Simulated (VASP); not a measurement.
A run of VASP 6.6.1 is set up as follows.

File INCAR:

```
  PREC = Accurate
  ENCUT = 400
  EDIFF = 1E-6
  ISMEAR = 1
  SIGMA = 0.15
  LREAL = False
  LASPH = True
  NELM = 120
  ALGO = Normal
  ISIF = 2
  LWAVE = False
  LCHARG = False
  GGA = PE
  NBANDS = 45
  ISYM = 0
  GGA_COMPAT = False
```

File KPOINTS:

```
regular mesh
0
Gamma
  3 3 3
```

File POSCAR:

```
HfS4
1.0
    5.7835760000      0.0000000000      0.0000000000
    0.0000000000      5.7835760000      0.0000000000
    0.0000000000      0.0000000000      6.0454970000
Hf S
2 8
Direct
    0.0182855728     -0.0174255513      0.2233657547
   -0.0055327361      0.0065869282      0.7296233875
    0.0910519720      0.3730155876      0.0066272467
    0.6170768742      0.1105523641      0.0176895299
    0.8796243016      0.6653580760     -0.0184701109
    0.3947498918      0.8625883018     -0.0490144979
    0.9271092833      0.3586834512      0.4702696900
    0.3843767247      0.1398290608      0.5102956796
    0.1614221029      0.6746068522      0.4565116813
    0.6228684468      0.8910371369      0.4829123230
```

Potentials or basis: VASP PAW PBE potentials, release 64 (Hf_pv, S).

Launch:

```bash
$ cat potpaw_PBE.64/Hf_pv/POTCAR potpaw_PBE.64/S/POTCAR > POTCAR
$ mpirun -np 1 vasp_std > vasp.out
```

Task: Estimate the band gap on the k mesh.

Result: Zero (bands 34 and 35 overlap by 0.20 eV).

Task: What does it give for the pressure?

Result: 2.0 GPa.

Task: Estimate the largest force.

Result: 2.713 eV/Å.

Forces on the atoms (eV/Å):
```
Hf  -0.328  1.854  0.278
Hf   0.526  0.908 -0.627
S    1.112 -0.784 -1.246
S    2.036  1.156 -0.912
S   -0.622 -0.928  0.005
S   -2.452 -0.757  0.878
S   -0.547  0.343  0.498
S   -1.425  0.476 -0.922
S   -0.618 -1.475  1.530
S    2.318 -0.793  0.518
```

Caveat: the k points lie up to 0.36 Å⁻¹ apart; spin-orbit coupling is left out, which moves the levels of the heavy elements; forces of over 1 eV/Å act on the atoms, so gaps and moduli don't describe the material at rest.

Cost: the PBE single point behind this (10 atoms in its input) took 1.9 min of wall time on one MPI rank of Intel Xeon 8481C. The host was shared, so the time is rough.
